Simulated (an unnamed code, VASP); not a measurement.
**One calculation of PbS, two programs**

Contents of INCAR:

```
SYSTEM = PbS
  ALGO = Normal
  EDIFF = 1E-6
  ENCUT = 500
  GGA = PE
  GGA_COMPAT = .FALSE.
  ISIF = 2
  ISMEAR = 0
  LASPH = .TRUE.
  LCHARG = .FALSE.
  LREAL = .FALSE.
  LWAVE = .FALSE.
  NBANDS = 17
  NELM = 120
  PREC = Accurate
  SIGMA = 0.01
```

Contents of KPOINTS:

```
k-points
0
G
  6 6 6
  0 0 0
```

The input POSCAR:

```
PbS
1.0
    0.0000000000      3.0039445302      3.0039445302
    3.0039445302      0.0000000000      3.0039445302
    3.0039445302      3.0039445302      0.0000000000
Pb S
1 1
Direct
    0.0000000000      0.0000000000      0.0000000000
    0.5000000000      0.5000000000      0.5000000000
```

Input for the unnamed code:

```yaml
crystal:
  lattice:
    - [0.0, 3.0039445302, 3.0039445302]
    - [3.0039445302, 0.0, 3.0039445302]
    - [3.0039445302, 3.0039445302, 0.0]
  atoms:
    - { symbol: Pb, position: [0.0, 0.0, 0.0] }
    - { symbol: S, position: [0.5, 0.5, 0.5] }
kpoints:
  mp_grid: { grid: [6, 6, 6] }
hamiltonian:
  xc: pbe
scf:
  occupations: { method: fixed }
  n_extra_bands: 4
output:
  forces: true
  stress: true
  eigenvalues: true
```

Alike in both runs: task single point; functional PBE; k mesh 6 × 6 × 6; no spin polarisation.

|  | VASP | unnamed code |
| --- | --- | --- |
| version | VASP 6.6.1 | unnamed code |
| potentials or method | VASP PAW PBE potentials, release 64 (Pb_d, S) | plane waves, PAW |
| plane-wave cutoff (eV) | 500 | 420 |
| occupations | gaussian, width 0.01 eV | fixed |
| valence electrons in the cell | 20 | 20 |

The unnamed code gave:

```
gap on the k mesh at the Fermi level (eV) : 0.49
pressure (GPa)                            : 0.0
```

Task: Estimate VASP's values.

Result: gap on the k mesh at the Fermi level (eV): 0.50; pressure (GPa): -0.1.

Neither program's run includes spin-orbit coupling.

Time and hardware:

- unnamed code: 2.3 s of wall time on 2 threads of an Intel Xeon at 2.5 GHz (Skylake/Cascade Lake), started by `dft run input.yaml --threads 2 --pin off --max-ram 3686MiB --backend cpu --events-out ev --progress --plain --runs-dir out`.

Each time is that of a single run on a shared host, so it is rough. A run may also have computed things that aren't shown. The unnamed code was a development build.
